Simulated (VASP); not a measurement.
# V (P6/mmm) in VASP: a series of runs

The runs below take V through single point, with PBEsol.

Everything below comes from runs of VASP 6.6.1. Logs are shortened: lines on timing, memory, paths and dates and some standing lists are left out, and cuts for length are marked.

## Step 1: The cell of the first run

Symmetry: P6/mmm, No. 191, hexagonal system. Conventional cell: a = 4.378 Å, b = 4.378 Å, c = 2.714 Å, α = 90.00°, β = 90.00°, γ = 120.00°. V (site symmetry 6/mmm) has 14 V at 2.71 to 2.87 Å within 3.6 Å. V (site symmetry -6m2) has 11 V at 2.53 to 2.87 Å within 3.3 Å.

This isn't the form of V at room conditions, which is bcc.

## Step 2: Single point, PBEsol, collinear spin, ferromagnetic start

INCAR

```
ALGO = Normal
EDIFF = 1E-7
ENCUT = 520
GGA = PS
ISIF = 2
ISMEAR = 0
ISPIN = 2
LASPH = T
LCHARG = F
LMAXMIX = 4
LORBIT = 11
LREAL = F
LWAVE = F
MAGMOM = 2 2 2
NBANDS = 30
NELM = 150
PREC = Accurate
SIGMA = 0.1
```

KPOINTS

```
k-points
0
Gamma
  6 6 6
```

POSCAR

```
V
1.0
    4.3780858428      0.0000000000      0.0000000000
   -2.1890429214      3.7915335598      0.0000000000
    0.0000000000      0.0000000000      2.7137478903
V
3
Direct
    0.0000000000      0.0000000000      0.0000000000
    0.3333333333      0.6666666667      0.5000000000
    0.6666666667      0.3333333333      0.5000000000
```

Potentials or basis: VASP PAW PBE potentials, release 64 (V_sv).

The run is started by

```sh
$ cat potpaw_PBE.64/V_sv/POTCAR > POTCAR
$ mpirun -np 1 vasp_std > vasp.out
```

OUTCAR:

```text
EDIFF = 1E-7
   ENCUT = 520
   GGA = PS
   ISIF = 2
   ISMEAR = 0
   ISPIN = 2
   LASPH = T
   LORBIT = 11
   LREAL = F
   NELM = 150
   PREC = Accurate

 ion  position               nearest neighbor table
   1  0.000  0.000  0.000-   2 2.87   3 2.87   2 2.87   3 2.87   2 2.87   2 2.87   3 2.87   3 2.87
                             3 2.87   3 2.87   2 2.87   2 2.87
   2  0.333  0.667  0.500-   3 2.53   3 2.53   3 2.53   1 2.87   1 2.87   1 2.87   1 2.87   1 2.87
                             1 2.87
   3  0.667  0.333  0.500-   2 2.53   2 2.53   2 2.53   1 2.87   1 2.87   1 2.87   1 2.87   1 2.87
                             1 2.87

  LATTYP: Found a hexagonal cell.
 ALAT       =     4.3780858428
 C/A-ratio  =     0.6198480312

  Lattice vectors:

 A1 = (   4.3780858428,   0.0000000000,   0.0000000000)
 A2 = (  -2.1890429214,   3.7915335598,   0.0000000000)
 A3 = (   0.0000000000,   0.0000000000,   2.7137478903)

Analysis of symmetry for initial positions (statically):
=====================================================================
 Subroutine PRICEL returns:
 Original cell was already a primitive cell.

 Routine SETGRP: Setting up the symmetry group for a
 hexagonal supercell.

 Subroutine GETGRP returns: Found 24 space group operations
 (whereof 24 operations were pure point group operations)
 out of a pool of 24 trial point group operations.

The static configuration has the point symmetry D_6h.

Analysis of symmetry for dynamics (positions and initial velocities):
=====================================================================
 Subroutine PRICEL returns:
 Original cell was already a primitive cell.

 Routine SETGRP: Setting up the symmetry group for a
 hexagonal supercell.

 Subroutine GETGRP returns: Found 24 space group operations
 (whereof 24 operations were pure point group operations)
 out of a pool of 24 trial point group operations.

The dynamic configuration has the point symmetry D_6h.

Analysis of structural, dynamic, and magnetic symmetry:
=====================================================================
 Subroutine PRICEL returns:
 Original cell was already a primitive cell.

 Routine SETGRP: Setting up the symmetry group for a
 hexagonal supercell.

 Subroutine GETGRP returns: Found 24 space group operations
 (whereof 24 operations were pure point group operations)
 out of a pool of 24 trial point group operations.

The overall configuration has the point symmetry D_6h.

 Subroutine INISYM returns: Found 24 space group operations
 (whereof 24 operations are pure point group operations),
 and found     1 'primitive' translations

----------------------------------------------------------------------------------------

                                     Primitive cell

  volume of cell :      45.0473

  direct lattice vectors                    reciprocal lattice vectors
     4.378085843  0.000000000  0.000000000     0.228410323  0.131872761  0.000000000
    -2.189042921  3.791533560  0.000000000     0.000000000  0.263745523  0.000000000
     0.000000000  0.000000000  2.713747890     0.000000000  0.000000000  0.368494068

  length of vectors
     4.378085843  4.378085843  2.713747890     0.263745523  0.263745523  0.368494068

  position of ions in fractional coordinates (direct lattice)
     0.000000000  0.000000000  0.000000000
     0.333333333  0.666666667  0.500000000
     0.666666667  0.333333333  0.500000000

  ion indices of the primitive-cell ions
   primitive index   ion index
                 1           1
                 2           2
                 3           3

----------------------------------------------------------------------------------------

 KPOINTS: k-points

Automatic generation of k-mesh.
 Grid dimensions read from file:
 generate k-points for:    6    6    6

 Generating k-lattice:

  Cartesian coordinates                     Fractional coordinates (reciprocal lattice)
     0.038068387  0.021978794  0.000000000     0.166666667  0.000000000  0.000000000
     0.000000000  0.043957587  0.000000000     0.000000000  0.166666667  0.000000000
     0.000000000  0.000000000  0.061415678     0.000000000  0.000000000  0.166666667

  Length of vectors
     0.043957587  0.043957587  0.061415678

  Shift w.r.t. Gamma in fractional coordinates (k-lattice)
     0.000000000  0.000000000  0.000000000

 Subroutine IBZKPT returns following result:
 ===========================================

 Found     28 irreducible k-points:

 Following reciprocal coordinates:
            Coordinates               Weight
  0.000000  0.000000  0.000000      1.000000
  0.166667  0.000000  0.000000      6.000000
  0.333333  0.000000  0.000000      6.000000
  0.500000  0.000000  0.000000      3.000000
  0.166667  0.166667  0.000000      6.000000
  0.333333  0.166667  0.000000     12.000000
[... 16 lines left out ...]
  0.166667  0.000000  0.500000      6.000000
  0.333333  0.000000  0.500000      6.000000
 [... further k-points ...]
   k-points           NKPTS =     28   k-points in BZ     NKDIM =     28   number of bands    NBANDS=     30
   number of dos      NEDOS =    301   number of ions     NIONS =      3
   total plane-waves  NPLWV =  25920
   dimension x,y,z NGX =    36 NGY =   36 NGZ =   20
   dimension x,y,z NGXF=    72 NGYF=   72 NGZF=   40
   ions per type =               3
   NGX,Y,Z   is equivalent  to a cutoff of  13.67, 13.67, 12.25 a.u.
   NGXF,Y,Z  is equivalent  to a cutoff of  27.34, 27.34, 24.50 a.u.
 SYSTEM =  unknown system
   PREC   = accura    normal or accurate (medium, high low for compatibility)
   ISTART =      0    job   : 0-new  1-cont  2-samecut
   ICHARG =      2    charge: 1-file 2-atom 10-const
   ISPIN  =      2    spin polarized calculation?
   LNONCOLLINEAR =      F non collinear calculations
   LSORBIT =      F    spin-orbit coupling
   LASPH  =      T    aspherical Exc in radial PAW
   ENCUT  =  520.0 eV  38.22 Ry    6.18 a.u.   8.14  8.14  5.05*2*pi/ulx,y,z
   NELM   =    150;   NELMIN=  2; NELMDL= -5     # of ELM steps
   EDIFF  = 0.1E-06   stopping-criterion for ELM
   LREAL  =      F    real-space projection
   EDIFFG = 0.1E-05   stopping-criterion for IOM
   NSW    =      0    number of steps for IOM
   IBRION =     -1    ionic relax: 0-MD 1-quasi-New 2-CG
   NFREE  =      0    steps in history (QN), initial steepest desc. (CG)
   ISIF   =      2    stress and relaxation
   ISYM   =      2    0-nonsym 1-usesym 2-fastsym
   POTIM  = 0.5000    time-step for ionic-motion
   TEBEG  =    0.0;   TEEND  =   0.0 temperature during run
   PSTRESS=    0.0 pullay stress
   NELECT =      39.0000    total number of electrons
   NUPDOWN=      -1.0000    fix difference up-down
   EMIN   =  10.00;   EMAX   =-10.00  energy-range for DOS
   EFERMI =   0.00;   METHOD = LEGACY
   ISMEAR =     0;   SIGMA  =   0.10  broadening in eV -4-tet -1-fermi 0-gaus
   EFERMI_NEDOS =   21; number of points for ismear=-14 and -15
   IALGO  =     38    algorithm
   IMIX   =      4    mixing-type and parameters
     AMIX     =   0.40;   BMIX     =  1.00
     AMIX_MAG =   1.60;   BMIX_MAG =  1.00
  volume/ion in A,a.u.               =      15.02       101.33
  Fermi-wavevector in a.u.,A,eV,Ry     =   1.560295  2.948531 33.123676  2.434522
  Thomas-Fermi vector in A             =   2.663528
   LORBIT       =     11    0 simple, 1 ext, 2 COOP (PROOUT), +10 PAW based schemes
   GGA     = PS    functional components
   LHFCALC =     F    Hartree Fock is set to
   AEXX    =    0.0000 exact exchange contribution
   IVDW    =     0    specifies the selected vdW correction
   LEPSILON=     F    determine dielectric tensor
   LRPA    =     F    only Hartree local field effects (RPA)
 spin polarized calculation
 Gauss-broadening in eV      SIGMA  =   0.10
  energy-cutoff  :      520.00
  volume of cell :       45.05
 maximum number of plane-waves:      1234
 NGX is ok and might be reduce to    36
   NGX = 17   NGY = 17   NGZ = 11

 number of electron      38.9999968 magnetization       0.8005096

 Free energy of the ion-electron system (eV)
  ---------------------------------------------------
  ext. energy  EPLUGINS =         0.00000000
  ---------------------------------------------------
  free energy    TOTEN  =       -27.74438397 eV

  energy without entropy =      -27.72127262  energy(sigma->0) =      -27.73282830

 E-fermi :   8.6884     XC(G=0): -12.4578

 val. band max:        8.6844474885   @ k =   0.1667   0.1667   0.5000
 cond. band min:       8.6989318009   @ k =   0.3333   0.0000   0.5000
 fundamental gap:      0.0144843124
 Fermi energy:         8.6884414858

 spin component 1

 k-point     1 :       0.0000    0.0000    0.0000
  band No.  band energies     occupation
      1     -55.4449      1.00000
      2     -55.3001      1.00000
      3     -55.1551      1.00000
      4     -29.4476      1.00000
      5     -29.4476      1.00000
      6     -29.4005      1.00000
[... 22 lines left out ...]
     29      16.2628      0.00000
     30      16.3057      0.00000
[... 728 lines left out ...]
  band No.  band energies     occupation
      1     -55.3684      1.00000
      2     -55.2384      1.00000
      3     -55.1420      1.00000
      4     -29.5961      1.00000
      5     -29.5136      1.00000
      6     -29.4276      1.00000
[... 22 lines left out ...]
     29      12.9251      0.00000
     30      15.8676      0.00000

 [... further k-points ...]

 spin component 2

 k-point     1 :       0.0000    0.0000    0.0000
  band No.  band energies     occupation
      1     -55.1951      1.00000
      2     -55.0406      1.00000
      3     -54.9997      1.00000
      4     -29.3131      1.00000
      5     -29.3131      1.00000
      6     -29.0851      1.00000
[... 22 lines left out ...]
     29      16.4549      0.00000
     30      16.4650      0.00000
[... 728 lines left out ...]
  band No.  band energies     occupation
      1     -55.0836      1.00000
      2     -55.0140      1.00000
      3     -54.9870      1.00000
      4     -29.3068      1.00000
      5     -29.2931      1.00000
      6     -29.2915      1.00000
[... 22 lines left out ...]
     29      13.1381      0.00000
     30      16.0668      0.00000

 [... further k-points ...]
[... 5 lines left out ...]
  --------------------------------------------------------------------------------------
  -------------------------------------------------------------------------------------
  Total       -2.9320862     -2.9320862     -9.3332951      0.0000000     -0.0000000      0.0000000
  in kB     -104.2842311   -104.2842311   -331.9532351      0.0000000     -0.0000000      0.0000000
  external PRESSURE =    -180.1738991 kB  Pullay stress =       0.0000000 kB

 VOLUME and BASIS-vectors are now :
 -----------------------------------------------------------------------------
  energy-cutoff  :      520.00
  volume of cell :       45.05
      direct lattice vectors                 reciprocal lattice vectors
     4.378085843  0.000000000  0.000000000     0.228410323  0.131872761  0.000000000
    -2.189042921  3.791533560  0.000000000     0.000000000  0.263745523  0.000000000
     0.000000000  0.000000000  2.713747890     0.000000000  0.000000000  0.368494068

 POSITION                                       TOTAL-FORCE (eV/Angst)
 -----------------------------------------------------------------------------------
      0.00000      0.00000      0.00000         0.000000      0.000000      0.000000
     -0.00000      2.52769      1.35687        -0.000000     -0.000000     -0.000000
      2.18904      1.26384      1.35687        -0.000000      0.000000      0.000000
 -----------------------------------------------------------------------------------
    total drift:                                0.000000      0.000000     -0.000000

  FREE ENERGIE OF THE ION-ELECTRON SYSTEM (eV)
  ---------------------------------------------------
  free  energy   TOTEN  =       -27.7443839743 eV

  energy  without entropy=      -27.7212726191  energy(sigma->0) =      -27.73282830

 total charge

# of ion       s       p       d       tot
------------------------------------------
    1        2.304   6.195   2.927  11.427
    2        2.328   6.180   3.035  11.544
    3        2.328   6.180   3.035  11.544
--------------------------------------------------
tot          6.961  18.555   8.998  34.514

 magnetization (x)

# of ion       s       p       d       tot
------------------------------------------
    1        0.003   0.007   0.360   0.370
    2        0.001   0.008   0.158   0.166
    3        0.001   0.008   0.158   0.166
--------------------------------------------------
tot          0.005   0.022   0.676   0.703
```

Wall time 2.2 min (1 thread of Intel Xeon 8259CL, shared host); peak memory 0.21 GiB.

What came out:

| Property | Result |
| --- | --- |
| Free energy | -27.7444 eV |
| Pressure | -18.0 GPa |
| Net moment | 0.80 μB per cell |
| Site moments | V +0.37, +0.17 (each value once) μB |
| Valence electrons inside the program's atomic spheres | V 11.43, 11.54 (each value once) |

Levels at points of the mesh, in eV from the Fermi level:
Spin up:
```tsv
k point	band 18	band 19	band 20	band 21	band 22	band 23
(0.00, 0.00, 0.00)	-1.25	-0.81	-0.25	0.41	0.41	0.96
(0.50, 0.00, 0.00)	-1.21	-0.64	-0.33	0.18	0.93	1.07
(0.00, 0.00, 0.50)	-2.21	0.29	0.29	0.33	0.33	2.06
(0.50, 0.00, 0.50)	-1.23	-0.39	0.12	0.20	0.41	1.30
```
Spin down:
```
           k point  band 15  band 16  band 17  band 18  band 19  band 20  band 21  band 22  band 23  band 24
(0.00, 0.00, 0.00)    -1.14    -1.14    -1.13    -1.13    -0.56     0.12     0.62     0.62     1.11     1.11
(0.50, 0.00, 0.00)    -3.09    -1.09    -0.98    -0.96    -0.37     0.02     0.33     1.04     1.24     1.27
(0.00, 0.00, 0.50)    -2.60    -2.15    -2.15    -2.02     0.42     0.42     0.46     0.46     2.37     2.37
(0.50, 0.00, 0.50)    -2.24    -1.71    -1.25    -1.11    -0.14     0.36     0.44     0.56     1.49     2.11
```

Caveat: the k points lie up to 0.39 Å⁻¹ apart; the PAW data sets were made with another functional, which shifts forces and pressure a little.

## Step 3: Single point, PBEsol

This run uses another cell than the first one, of 13.13 Å³/atom.

INCAR

```
ALGO = Fast ; EDIFF = 1E-6
ENCUT = 520 ; GGA = PS
ISIF = 2 ; ISMEAR = 0
LASPH = True ; LCHARG = False
LREAL = False ; LWAVE = False
NBANDS = 26 ; NELM = 80
PREC = Accurate ; SIGMA = 0.1
```

KPOINTS

```
k-points
0
Gamma
  12 12 18
```

POSCAR

```
V
1.0
    4.4031016150      0.0000000000      0.0000000000
   -2.2015508075      3.8131978541      0.0000000000
    0.0000000000      0.0000000000      2.3466331236
V
3
Direct
    0.0000000000      0.0000000000      0.0000000000
    0.3333333333      0.6666666667      0.5000000000
    0.6666666667      0.3333333333      0.5000000000
```

Potentials or basis: VASP PAW PBE potentials, release 64 (V_sv).

The run is started by

```sh
$ cat potpaw_PBE.64/V_sv/POTCAR > POTCAR
$ mpirun -np 1 vasp_std > vasp.out
```

Wall time 3.5 min (1 thread of Intel Xeon 8259CL, shared host); peak memory 0.26 GiB.

The run converged. Its results:

| Item | Value |
| --- | --- |
| Free energy | -28.5023 eV |
| Pressure | 0.4 GPa |
| Band gap on the k mesh | zero (an odd number of electrons rules out a gap without spin polarisation) |

Stress tensor (GPa, compression positive):
```
0.22 0.00 0.00
0.00 0.22 0.00
0.00 0.00 0.68
```

Levels at points of the mesh, in eV from the Fermi level:
| k point | band 17 | band 18 | band 19 | band 20 | band 21 | band 22 |
| --- | --- | --- | --- | --- | --- | --- |
| (0.00, 0.00, 0.00) | -1.38 | -1.38 | -1.36 | -0.89 | 0.53 | 0.53 |
| (0.50, 0.00, 0.00) | -1.52 | -1.24 | -0.90 | -0.85 | 0.81 | 1.92 |
| (0.00, 0.00, 0.50) | -1.66 | -0.85 | -0.09 | -0.09 | 0.97 | 0.97 |
| (0.50, 0.00, 0.50) | -1.15 | -0.58 | -0.41 | 0.71 | 0.85 | 1.69 |

Caveat: the PAW data sets were made with another functional, which shifts forces and pressure a little.

## Step 4: Single point, PBEsol, collinear spin, ferromagnetic start

This run uses another cell than the first one, of 13.12 Å³/atom.

INCAR

```
ALGO = Normal ; EDIFF = 1E-6
ENCUT = 520 ; GGA = PS
ISIF = 2 ; ISMEAR = 0
ISPIN = 2 ; LASPH = True
LCHARG = False ; LMAXMIX = 4
LORBIT = 11 ; LREAL = False
LWAVE = False ; MAGMOM = 0.39 0.17 0.17
NBANDS = 30 ; NELM = 150
PREC = Accurate ; SIGMA = 0.1
```

KPOINTS

```
k-points
0
Gamma
  6 6 8
```

POSCAR

```
V
1.0
    4.4027414692      0.0000000000      0.0000000000
   -2.2013707346      3.8128859587      0.0000000000
    0.0000000000      0.0000000000      2.3438345491
V
3
Direct
    0.0000000000      0.0000000000      0.0000000000
    0.3333333333      0.6666666667      0.5000000000
    0.6666666667      0.3333333333      0.5000000000
```

The run is started by

```sh
$ cat potpaw_PBE.64/V_sv/POTCAR > POTCAR
$ mpirun -np 1 vasp_std > vasp.out
```

It took 80 s on 1 thread of Intel Xeon 8259CL, shared host; peak memory 0.21 GiB.

It converged, with:

- Free energy: -28.5299 eV
- Pressure: 0.3 GPa
- Net moment: 0.00 μB per cell
- Valence electrons inside the program's atomic spheres: V 11.71, 11.76 (each value once)

Stress tensor (GPa, compression positive):
```
0.24 0.00 0.00
0.00 0.24 0.00
0.00 0.00 0.55
```

Levels at points of the mesh, in eV from the Fermi level:
Spin up:
```tsv
k point	band 16	band 17	band 18	band 19	band 20	band 21	band 22	band 23	band 24	band 25
(0.00, 0.00, 0.00)	-1.41	-1.38	-1.38	-1.37	-0.89	0.53	0.53	2.53	2.53	2.54
(0.50, 0.00, 0.00)	-1.62	-1.53	-1.24	-0.90	-0.85	0.80	1.94	2.30	2.62	2.67
(0.00, 0.00, 0.50)	-2.43	-1.65	-0.85	-0.10	-0.10	0.98	0.98	2.61	2.61	2.97
(0.50, 0.00, 0.50)	-2.01	-1.15	-0.57	-0.42	0.72	0.85	1.70	1.83	2.49	2.57
```
Spin down:
```csv
k point,band 16,band 17,band 18,band 19,band 20,band 21,band 22,band 23,band 24,band 25
"(0.00, 0.00, 0.00)",-1.41,-1.38,-1.38,-1.37,-0.89,0.53,0.53,2.53,2.53,2.54
"(0.50, 0.00, 0.00)",-1.62,-1.53,-1.24,-0.90,-0.85,0.80,1.94,2.30,2.62,2.67
"(0.00, 0.00, 0.50)",-2.43,-1.65,-0.85,-0.10,-0.10,0.98,0.98,2.61,2.61,2.97
"(0.50, 0.00, 0.50)",-2.01,-1.15,-0.57,-0.42,0.72,0.85,1.70,1.83,2.49,2.57
```

Caveat: the PAW data sets were made with another functional, which shifts forces and pressure a little.

## Step 5: The runs side by side

| spin | cell | k mesh | gap on the mesh (eV) | pressure (GPa) | moment (μB) |
| --- | --- | --- | --- | --- | --- |
| collinear, ferromagnetic start | a = 4.378, b = 4.378, c = 2.714 Å, angles 90.0, 90.0, 120.0°, 3 atoms | 6 × 6 × 6 | none | -18.0 | 0.80 |
| off | a = 4.403, b = 4.403, c = 2.347 Å, angles 90.0, 90.0, 120.0°, 3 atoms | 12 × 12 × 18 | none | 0.4 | - |
| collinear, ferromagnetic start | a = 4.403, b = 4.403, c = 2.344 Å, angles 90.0, 90.0, 120.0°, 3 atoms | 6 × 6 × 8 | none | 0.3 | 0.00 |

Alike in all rows: task single point; level PBEsol; potentials or basis VASP PAW PBE potentials, release 64 (V_sv); cutoff (eV) 520; smearing gaussian 0.1 eV.

Caveats: some runs use coarse meshes; the PAW data sets were made with another functional, which shifts forces and pressure a little.

Total energies depend on the potentials used, so only differences within one code and one set of settings carry meaning.
